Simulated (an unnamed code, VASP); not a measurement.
Ta2C: VASP beside the unnamed code

```xyz
3
Lattice="1.5902 0.9181 4.8028 -1.5902 0.9181 4.8028 0.0000 -1.8362 4.8028" Properties=species:S:1:pos:R:3 pbc="T T T"
Ta    0.0000    0.0000   10.8064
Ta    0.0000    0.0000    3.6021
C     0.0000    0.0000    0.0000
```

Alike in both runs: task relaxation of cell and atoms; functional r2SCAN; k mesh 6 × 6 × 6; occupations gaussian, width 0.1 eV; no spin polarisation.

|  | VASP | unnamed code |
| --- | --- | --- |
| version | VASP 6.6.1 | unnamed code |
| potentials or method | VASP PAW PBE potentials, release 64 (Ta_pv, C) | scalar-relativistic, plane waves, PAW |
| plane-wave cutoff (eV) | 600 | 500 |
| valence electrons in the cell | 26 | 30 |

```csv
,VASP,unnamed code,unnamed code less VASP
"gap on the k mesh at the Fermi level, each at its own relaxed structure (eV)",none,none,-
relaxed volume (Å³/atom),13.92,13.90,-0.022
relaxed length of the cell vector where the two differ most in proportion (Å),5.325,5.323,-0.0016
```

VASP's potentials were made for PBE, not for r2SCAN. A gap of «none» marks a metal or a gap that the smearing closes. VASP's potentials hold 26 valence electrons a cell and the unnamed code's 30, so a difference there can come from the potentials and not from the codes.

The k mesh is coarse, so the values compare programs but aren't converged. Spin-orbit coupling is off throughout.

How long it took:

|  | VASP | unnamed code |
| --- | --- | --- |
| wall time | not given | 33 s |
| run on | 1 core | 1 thread |
| processor | Intel Xeon 8259CL | Arm Neoverse V1 |
| launch command | `mpirun -np 1 vasp_std > vasp.out` | `dft run input.yaml --threads 1 --pin off --max-ram 3072MiB --backend cpu --events-out ev --progress --plain --runs-dir out` |

Each run was timed once on a shared host, so it is rough. The unnamed code's time covers its whole relaxation, of 7 steps. The unnamed code was a development build. These times show the scale of the cost.
